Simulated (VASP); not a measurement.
**W3C4: single point with PBEsol**

System: W3C4, a slab with vacuum.

```xyz
7
Lattice="1.4492 2.5101 0.0000 -2.8984 0.0000 0.0000 0.0000 0.0000 28.4741" Properties=species:S:1:pos:R:3 pbc="T T T"
C     0.0000    1.6734    6.0000
C     0.0000    1.6734    8.6001
C     0.0000    1.6734   11.3911
C     0.0000    1.6734   14.1573
W     0.0000    0.0000    7.0944
W     0.0000    0.0000    9.9789
W     0.0000    0.0000   12.8011
```

```
Program             : VASP 6.6.1
Task                : single point
Functional          : PBEsol
Potentials or basis : VASP PAW PBE potentials, release 64 (C, W_sv)
Cutoff              : 520 eV
k mesh              : 15 × 15 × 1
Occupations         : methfessel-paxton, width 0.1 eV
Spin                : no spin polarisation
```

The largest force is 5.224 eV/Å. The band gap on the k mesh is zero (bands 29 and 30 overlap by 0.77 eV).

Forces on the atoms (eV/Å):
```
C    0.000  0.000 -0.204
C    0.000  0.000 -0.014
C    0.000  0.000 -0.743
C    0.000  0.000 -4.103
W    0.000  0.000  0.067
W    0.000  0.000 -0.226
W    0.000  0.000  5.224
```

Levels at points of the mesh, in eV from the Fermi level:
| k point | band 26 | band 27 | band 28 | band 29 | band 30 | band 31 | band 32 | band 33 |
| --- | --- | --- | --- | --- | --- | --- | --- | --- |
| (0.00, 0.00, 0.00) | -1.32 | -1.32 | 0.07 | 0.54 | 0.54 | 0.63 | 2.13 | 2.13 |

Run time: 7.1 min on 1 thread of Intel(R) Xeon(R) Processor (Emerald Rapids) (shared host), peak memory 0.44 GiB.

Caveat: the PAW data sets were made with another functional, which shifts forces and pressure a little; spin-orbit coupling is left out, which moves the levels of the heavy elements.
